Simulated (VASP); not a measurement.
Here is a VASP 6.6.1 calculation.

INCAR

```
SYSTEM = P
ALGO = Normal
EDIFF = 1E-7
ENCUT = 520
GGA = PE
ISIF = 2
ISMEAR = 0
LASPH = .True.
LCHARG = .False.
LREAL = .False.
LWAVE = .False.
NBANDS = 12
NELM = 80
PREC = Accurate
SIGMA = 0.1
```

The input KPOINTS:

```
k-points
0
Gamma
  18 18 18
  0 0 0
```

Contents of POSCAR:

```
P
1.0
    1.7078221642      0.9860115862      2.8063602136
   -1.7078221642      0.9860115862      2.8063602136
    0.0000000000     -1.9720231724      2.8063602136
P
2
Direct
    0.2395122330      0.2395122330      0.2395122330
    0.7604877670      0.7604877670      0.7604877670
```

Potentials or basis: VASP PAW PBE potentials, release 64 (P).

Launch:

```sh
$ cat potpaw_PBE.64/P/POTCAR > POTCAR
$ mpirun -np 1 vasp_std > vasp.out
```

Problem. Estimate the largest force.

Solution. 0.039 eV/Å.

Problem. What does it give for the band gap on the k mesh?

Solution. Zero (bands 5 and 6 overlap by 1.86 eV).

Problem. What does it give for the pressure?

Solution. 6.1 GPa.

Stress tensor (GPa, compression positive):
```
6.01 0.00 0.00
0.00 6.01 0.00
0.00 0.00 6.21
```

Caveat: the cell stands under pressure.

Timing: the PBE single point behind this (2 atoms in its input) needed 3 min (wall time) on one MPI rank of Intel Xeon 6975P-C (Granite Rapids). The host was shared with other jobs.
